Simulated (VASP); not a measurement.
A run of VASP 6.6.1 is set up as follows.

File POSCAR:

```
MgO
1.0
    0.0000000000      2.1085000000      2.1085000000
    2.1085000000      0.0000000000      2.1085000000
    2.1085000000      2.1085000000      0.0000000000
Mg O
1 1
Direct
    0.0000000000      0.0000000000      0.0000000000
    0.5000000000      0.5000000000      0.5000000000
```

File INCAR.step1:

```
SYSTEM = MgO
ALGO     = Normal         ! electronic algorithm
EDIFF    = 1E-5           ! SCF threshold, eV
ENCUT    = 520            ! plane-wave cutoff, eV
GGA      = PE             ! functional
GGA_COMPAT= .False.      
ISIF     = 2              ! what is computed and relaxed
ISMEAR   = 0              ! smearing method
LASPH    = .True.         ! aspherical terms in the spheres
LCHARG   = .False.        ! write CHGCAR
LREAL    = .False.        ! projectors in reciprocal space
LWAVE    = .True.         ! write WAVECAR
NBANDS   = 11             ! bands
NELM     = 120            ! most SCF steps
PREC     = Accurate       ! precision mode
SIGMA    = 0.01           ! smearing width, eV
```

INCAR.step2

```
SYSTEM = MgO
AEXX     = 0.2            ! exact-exchange fraction
ALGO     = Normal         ! electronic algorithm
EDIFF    = 1E-6           ! SCF threshold, eV
ENCUT    = 520            ! plane-wave cutoff, eV
GGA      = PE             ! functional
GGA_COMPAT= .False.      
ISIF     = 2              ! what is computed and relaxed
ISMEAR   = 0              ! smearing method
ISTART   = 1            
LASPH    = .True.         ! aspherical terms in the spheres
LCHARG   = .False.        ! write CHGCAR
LHFCALC  = .True.         ! exact exchange
LREAL    = .False.        ! projectors in reciprocal space
LWAVE    = .False.        ! write WAVECAR
NBANDS   = 11             ! bands
NELM     = 120            ! most SCF steps
PREC     = Accurate       ! precision mode
PRECFOCK = Normal       
SIGMA    = 0.01           ! smearing width, eV
```

The input KPOINTS:

```
k-points
0
Gamma
  4 4 4
  0 0 0
```

Potentials or basis: VASP PAW PBE potentials, release 64 (Mg, O).

Launch:

```sh
$ cat potpaw_PBE.64/Mg/POTCAR potpaw_PBE.64/O/POTCAR > POTCAR
$ cp INCAR.step1 INCAR
$ mpirun -np 1 vasp_std > vasp.out
$ cp INCAR.step2 INCAR
$ mpirun -np 1 vasp_std > vasp.out
```

(1) Estimate the band gap on the k mesh.

(2) What does it give for the pressure?

Answers

(1) 6.70 eV.

(2) -1.1 GPa.

Caveat: the k points lie up to 0.65 Å⁻¹ apart; the PAW data sets were made with another functional, which shifts forces and pressure a little.

The VASP run behind this (2 atoms in its input) took 2 min of wall time on one MPI rank of Intel Xeon 8259CL. The host was shared with other jobs.
